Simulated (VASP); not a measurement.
# K (R-3m) in VASP: a series of runs

Runs on K. Level: PBE. Tasks: single point.

All numbers are computed with VASP 6.6.1; they aren't measurements. Logs are shortened: lines on timing, memory, paths and dates and some standing lists are left out, and cuts for length are marked.

**1. The cell of the first run**

The structure is trigonal, space group R-3m (No. 166). Conventional cell: a = 2.871 Å, b = 2.871 Å, c = 22.847 Å, α = 90.00°, β = 90.00°, γ = 120.00°. K (site symmetry -3m) has 12 K at 2.87 to 3.07 Å within 3.8 Å. Within 3.8 Å of K (site symmetry 3m) lie 12 K at 2.87 to 3.07 Å.

**2. Single point, PBE**

File INCAR:

```
SYSTEM = K
ALGO     = Fast           ! electronic algorithm
EDIFF    = 1E-6           ! SCF threshold, eV
ENCUT    = 520            ! plane-wave cutoff, eV
GGA      = PE             ! functional
ISIF     = 2              ! what is computed and relaxed
ISMEAR   = 0              ! smearing method
LASPH    = .True.         ! aspherical terms in the spheres
LCHARG   = .False.        ! write CHGCAR
LREAL    = .False.        ! projectors in reciprocal space
LWAVE    = .False.        ! write WAVECAR
NBANDS   = 20             ! bands
NELM     = 80             ! most SCF steps
PREC     = Accurate       ! precision mode
SIGMA    = 0.1            ! smearing width, eV
```

File KPOINTS:

```
k-points
0
Gamma
  15 15 15
  0 0 0
```

File POSCAR:

```
K
1.0
    1.4353151796      0.8286796053      7.6156243188
   -1.4353151796      0.8286796053      7.6156243188
    0.0000000000     -1.6573592107      7.6156243187
K
3
Direct
    0.0000000000      0.0000000000      0.0000000000
    0.7798331138      0.7798331138      0.7798331138
    0.2201668862      0.2201668862      0.2201668862
```

Potentials or basis: VASP PAW PBE potentials, release 64 (K_sv).

On the command line:

```sh
$ cat potpaw_PBE.64/K_sv/POTCAR > POTCAR
$ mpirun -np 1 vasp_std > vasp.out
```

OUTCAR:

```text
SYSTEM = K
   EDIFF = 1E-6
   ENCUT = 520
   GGA = PE
   ISIF = 2
   ISMEAR = 0
   LASPH = .True.
   LREAL = .False.
   NELM = 80
   PREC = Accurate

 ion  position               nearest neighbor table
   1  0.000  0.000  0.000-   2 3.07   3 3.07   2 3.07   2 3.07   3 3.07   3 3.07
   2  0.780  0.780  0.780-   3 2.95   3 2.95   3 2.95   1 3.07   1 3.07   1 3.07
   3  0.220  0.220  0.220-   2 2.95   2 2.95   2 2.95   1 3.07   1 3.07   1 3.07

  LATTYP: Found a trigonal (rhomboedric) cell.
 ALAT       =     7.7938805045
 COS(alpha) =     0.9321707421

  Lattice vectors:

 A1 = (   1.4353151796,   0.8286796053,   7.6156243188)
 A2 = (  -1.4353151796,   0.8286796053,   7.6156243188)
 A3 = (   0.0000000000,  -1.6573592107,   7.6156243187)

Analysis of symmetry for initial positions (statically):
=====================================================================
 Subroutine PRICEL returns:
 Original cell was already a primitive cell.

 Routine SETGRP: Setting up the symmetry group for a
 trigonal (rhombohedral) supercell.

 Subroutine GETGRP returns: Found 12 space group operations
 (whereof 12 operations were pure point group operations)
 out of a pool of 12 trial point group operations.

The static configuration has the point symmetry D_3d.

Analysis of symmetry for dynamics (positions and initial velocities):
=====================================================================
 Subroutine PRICEL returns:
 Original cell was already a primitive cell.

 Routine SETGRP: Setting up the symmetry group for a
 trigonal (rhombohedral) supercell.

 Subroutine GETGRP returns: Found 12 space group operations
 (whereof 12 operations were pure point group operations)
 out of a pool of 12 trial point group operations.

The dynamic configuration has the point symmetry D_3d.

 Subroutine INISYM returns: Found 12 space group operations
 (whereof 12 operations are pure point group operations),
 and found     1 'primitive' translations

----------------------------------------------------------------------------------------

                                     Primitive cell

  volume of cell :      54.3489

  direct lattice vectors                    reciprocal lattice vectors
     1.435315180  0.828679605  7.615624319     0.348355544  0.201123167  0.043769666
    -1.435315180  0.828679605  7.615624319    -0.348355544  0.201123167  0.043769666
     0.000000000 -1.657359211  7.615624319     0.000000000 -0.402246334  0.043769666

  length of vectors
     7.793880504  7.793880504  7.793880504     0.404620683  0.404620683  0.404620683

  position of ions in fractional coordinates (direct lattice)
     0.000000000  0.000000000  0.000000000
     0.779833114  0.779833114  0.779833114
     0.220166886  0.220166886  0.220166886

  ion indices of the primitive-cell ions
   primitive index   ion index
                 1           1
                 2           2
                 3           3

----------------------------------------------------------------------------------------

 KPOINTS: k-points

Automatic generation of k-mesh.
 Grid dimensions read from file:
 generate k-points for:   15   15   15

 Generating k-lattice:

  Cartesian coordinates                     Fractional coordinates (reciprocal lattice)
     0.023223703  0.013408211  0.002917978     0.066666667  0.000000000  0.000000000
    -0.023223703  0.013408211  0.002917978     0.000000000  0.066666667  0.000000000
     0.000000000 -0.026816422  0.002917978     0.000000000  0.000000000  0.066666667

  Length of vectors
     0.026974712  0.026974712  0.026974712

  Shift w.r.t. Gamma in fractional coordinates (k-lattice)
     0.000000000  0.000000000  0.000000000

 Subroutine IBZKPT returns following result:
 ===========================================

 Found    344 irreducible k-points:

 Following reciprocal coordinates:
            Coordinates               Weight
  0.000000  0.000000  0.000000      1.000000
  0.066667 -0.000000  0.000000      6.000000
  0.133333  0.000000  0.000000      6.000000
  0.200000 -0.000000  0.000000      6.000000
  0.266667  0.000000  0.000000      6.000000
  0.333333  0.000000  0.000000      6.000000
[... 16 lines left out ...]
  0.133333  0.133333  0.000000      6.000000
  0.200000  0.133333  0.000000     12.000000
 [... further k-points ...]
   k-points           NKPTS =    344   k-points in BZ     NKDIM =    344   number of bands    NBANDS=     20
   number of dos      NEDOS =    301   number of ions     NIONS =      3
   total plane-waves  NPLWV = 216000
   dimension x,y,z NGX =    60 NGY =   60 NGZ =   60
   dimension x,y,z NGXF=   120 NGYF=  120 NGZF=  120
   ions per type =               3
   NGX,Y,Z   is equivalent  to a cutoff of  12.80, 12.80, 12.80 a.u.
   NGXF,Y,Z  is equivalent  to a cutoff of  25.60, 25.60, 25.60 a.u.
 SYSTEM =  K
   PREC   = accura    normal or accurate (medium, high low for compatibility)
   ISTART =      0    job   : 0-new  1-cont  2-samecut
   ICHARG =      2    charge: 1-file 2-atom 10-const
   ISPIN  =      1    spin polarized calculation?
   LNONCOLLINEAR =      F non collinear calculations
   LSORBIT =      F    spin-orbit coupling
   LASPH  =      T    aspherical Exc in radial PAW
   ENCUT  =  520.0 eV  38.22 Ry    6.18 a.u.  14.49 14.49 14.49*2*pi/ulx,y,z
   NELM   =     80;   NELMIN=  2; NELMDL= -5     # of ELM steps
   EDIFF  = 0.1E-05   stopping-criterion for ELM
   LREAL  =      F    real-space projection
   EDIFFG = 0.1E-04   stopping-criterion for IOM
   NSW    =      0    number of steps for IOM
   IBRION =     -1    ionic relax: 0-MD 1-quasi-New 2-CG
   NFREE  =      0    steps in history (QN), initial steepest desc. (CG)
   ISIF   =      2    stress and relaxation
   ISYM   =      2    0-nonsym 1-usesym 2-fastsym
   POTIM  = 0.5000    time-step for ionic-motion
   TEBEG  =    0.0;   TEEND  =   0.0 temperature during run
   PSTRESS=    0.0 pullay stress
   NELECT =      27.0000    total number of electrons
   NUPDOWN=      -1.0000    fix difference up-down
   EMIN   =  10.00;   EMAX   =-10.00  energy-range for DOS
   EFERMI =   0.00;   METHOD = LEGACY
   ISMEAR =     0;   SIGMA  =   0.10  broadening in eV -4-tet -1-fermi 0-gaus
   EFERMI_NEDOS =   21; number of points for ismear=-14 and -15
   IALGO  =     68    algorithm
   IMIX   =      4    mixing-type and parameters
     AMIX     =   0.40;   BMIX     =  1.00
     AMIX_MAG =   1.60;   BMIX_MAG =  1.00
  volume/ion in A,a.u.               =      18.12       122.25
  Fermi-wavevector in a.u.,A,eV,Ry     =   1.296580  2.450180 22.873008  1.681119
  Thomas-Fermi vector in A             =   2.428027
   LORBIT       =      0    0 simple, 1 ext, 2 COOP (PROOUT), +10 PAW based schemes
   GGA     = PE    functional components
   LHFCALC =     F    Hartree Fock is set to
   AEXX    =    0.0000 exact exchange contribution
   IVDW    =     0    specifies the selected vdW correction
   LEPSILON=     F    determine dielectric tensor
   LRPA    =     F    only Hartree local field effects (RPA)
 non-spin polarized calculation
 RMM-DIIS sequential band-by-band and
 Gauss-broadening in eV      SIGMA  =   0.10
  energy-cutoff  :      520.00
  volume of cell :       54.35
 maximum number of plane-waves:      1489
 NGX is ok and might be reduce to    60

 number of electron      27.0000001 magnetization

 Free energy of the ion-electron system (eV)
  ---------------------------------------------------
  ext. energy  EPLUGINS =         0.00000000
  ---------------------------------------------------
  free energy    TOTEN  =         6.17189888 eV

  energy without entropy =        6.18854163  energy(sigma->0) =        6.18022025

 E-fermi :   6.1306     XC(G=0): -10.5201

 val. band max:        6.1298810821   @ k =   0.4000   0.4000   0.2000
 cond. band min:       6.1328141195   @ k =  -0.2667  -0.3333   0.1333
 fundamental gap:      0.0029330374
 Fermi energy:         6.1305882677

 k-point     1 :       0.0000    0.0000    0.0000
  band No.  band energies     occupation
      1     -27.6947      2.00000
      2     -27.2485      2.00000
      3     -27.1463      2.00000
      4     -11.7666      2.00000
      5     -11.5492      2.00000
      6      -9.3132      2.00000
[... 12 lines left out ...]
     19      10.5937      0.00000
     20      10.6567      0.00000

 k-point     2 :       0.0667   -0.0000    0.0000
  band No.  band energies     occupation
      1     -27.6607      2.00000
      2     -27.2238      2.00000
      3     -27.1194      2.00000
      4     -11.7464      2.00000
      5     -11.5073      2.00000
      6      -9.3651      2.00000
[... 12 lines left out ...]
     19      10.4167      0.00000
     20      10.7646      0.00000

 k-point     3 :       0.1333    0.0000    0.0000
  band No.  band energies     occupation
      1     -27.5625      2.00000
      2     -27.1527      2.00000
      3     -27.0433      2.00000
      4     -11.6822      2.00000
      5     -11.4061      2.00000
      6      -9.7695      2.00000
[... 12 lines left out ...]
     19       9.9611      0.00000
     20      10.4541      0.00000

 k-point     4 :       0.2000   -0.0000    0.0000
  band No.  band energies     occupation
      1     -27.4114      2.00000
      2     -27.0441      2.00000
      3     -26.9317      2.00000
      4     -11.5855      2.00000
      5     -11.3249      2.00000
      6     -10.3349      2.00000
[... 12 lines left out ...]
     19       9.8254      0.00000
     20      10.1941      0.00000

 k-point     5 :       0.2667    0.0000    0.0000
  band No.  band energies     occupation
      1     -27.2264      2.00000
      2     -26.9137      2.00000
      3     -26.8050      2.00000
      4     -11.5377      2.00000
      5     -11.4454      2.00000
      6     -10.9245      2.00000
[... 12 lines left out ...]
     19       9.9702      0.00000
     20      10.3104      0.00000

 k-point     6 :       0.3333    0.0000    0.0000
  band No.  band energies     occupation
      1     -27.0339      2.00000
      2     -26.7832      2.00000
      3     -26.6883      2.00000
      4     -11.8301      2.00000
      5     -11.7190      2.00000
      6     -11.4384      2.00000
[... 12 lines left out ...]
     19       9.7152      0.00000
     20      10.9101      0.00000

 k-point     7 :       0.4000    0.0000    0.0000
  band No.  band energies     occupation
      1     -26.8663      2.00000
      2     -26.6767      2.00000
      3     -26.6059      2.00000
      4     -12.2099      2.00000
      5     -12.0180      2.00000
      6     -11.8325      2.00000
[... 12 lines left out ...]
     19       9.7565      0.00000
     20      10.7672      0.00000
[... 277 lines left out ...]
 k-point    20 :      -0.2000    0.0667    0.0000
  band No.  band energies     occupation
      1     -27.3035      2.00000
      2     -26.9558      2.00000
      3     -26.8630      2.00000
      4     -11.5158      2.00000
      5     -11.3708      2.00000
      6     -10.6417      2.00000
[... 12 lines left out ...]
     19       9.7364      0.00000
     20      10.1101      0.00000

 k-point    21 :      -0.1333    0.0667    0.0000
  band No.  band energies     occupation
      1     -27.4714      2.00000
      2     -27.0769      2.00000
      3     -26.9815      2.00000
      4     -11.5844      2.00000
      5     -11.3833      2.00000
      6     -10.0621      2.00000
[... 12 lines left out ...]
     19       9.6005      0.00000
     20      10.4427      0.00000

 k-point    22 :      -0.0667    0.0667    0.0000
  band No.  band energies     occupation
      1     -27.5955      2.00000
      2     -27.1705      2.00000
      3     -27.0724      2.00000
      4     -11.6751      2.00000
      5     -11.4688      2.00000
      6      -9.5912      2.00000
[... 12 lines left out ...]
     19      10.0242      0.00000
     20      10.4711      0.00000

 k-point    23 :       0.1333    0.1333    0.0000
  band No.  band energies     occupation
      1     -27.5588      2.00000
      2     -27.1709      2.00000
      3     -27.0287      2.00000
      4     -11.7557      2.00000
      5     -11.3152      2.00000
      6      -9.7467      2.00000
[... 12 lines left out ...]
     19       9.9749      0.00000
     20      10.3415      0.00000

 k-point    24 :       0.2000    0.1333    0.0000
  band No.  band energies     occupation
      1     -27.4644      2.00000
      2     -27.1095      2.00000
      3     -26.9557      2.00000
      4     -11.7017      2.00000
      5     -11.2385      2.00000
      6     -10.0494      2.00000
[... 12 lines left out ...]
     19       9.6053      0.00000
     20      10.2515      0.00000

 [... further k-points ...]

------------------------ aborting loop because EDIFF is reached ----------------------------------------

  FORCE on cell =-STRESS in cart. coord.  units (eV):
  Direction    XX          YY          ZZ          XY          YZ          ZX
  --------------------------------------------------------------------------------------
  -------------------------------------------------------------------------------------
  Total       13.8432724     13.8432724     13.7541127      0.0000000      0.0000000      0.0000000
  in kB      408.0925417    408.0925417    405.4641583      0.0000000      0.0000000      0.0000000
  external PRESSURE =     407.2164139 kB  Pullay stress =       0.0000000 kB

 VOLUME and BASIS-vectors are now :
 -----------------------------------------------------------------------------
  energy-cutoff  :      520.00
  volume of cell :       54.35
      direct lattice vectors                 reciprocal lattice vectors
     1.435315180  0.828679605  7.615624319     0.348355544  0.201123167  0.043769666
    -1.435315180  0.828679605  7.615624319    -0.348355544  0.201123167  0.043769666
     0.000000000 -1.657359211  7.615624319     0.000000000 -0.402246334  0.043769666

 POSITION                                       TOTAL-FORCE (eV/Angst)
 -----------------------------------------------------------------------------------
      0.00000      0.00000      0.00000         0.000000     -0.000000     -0.000000
      0.00000     -0.00000     17.81675         0.000000      0.000000     -0.014698
      0.00000     -0.00000      5.03012         0.000000     -0.000000      0.014698
 -----------------------------------------------------------------------------------
    total drift:                               -0.000000     -0.000000      0.000000

  FREE ENERGIE OF THE ION-ELECTRON SYSTEM (eV)
  ---------------------------------------------------
  free  energy   TOTEN  =         6.1718988758 eV

  energy  without entropy=        6.1885416293  energy(sigma->0) =        6.18022025
```

It took 28 min on 1 thread of Intel Xeon 6975P-C (Granite Rapids), shared host; peak memory 0.67 GiB.

Results:

* Free energy: 6.1719 eV
* Pressure: 40.7 GPa
* Largest force: 0.015 eV/Å
* Band gap on the k mesh: zero (an odd number of electrons rules out a gap without spin polarisation)

Forces in eV/Å, atoms in the order of the input:
```
K    0.000  0.000  0.000
K    0.000  0.000 -0.015
K    0.000  0.000  0.015
```

Stress tensor (GPa, compression positive):
```
40.81  0.00  0.00
 0.00 40.81  0.00
 0.00  0.00 40.55
```

Levels at points of the mesh, in eV from the Fermi level:
```
           k point  band 11  band 12  band 13  band 14  band 15  band 16  band 17  band 18
(0.00, 0.00, 0.00)   -15.13   -15.13    -2.65    -0.09    -0.02     2.76     3.15     3.75
```

Caveat: the cell stands under pressure.

(Part 1 of 2 ends here.)
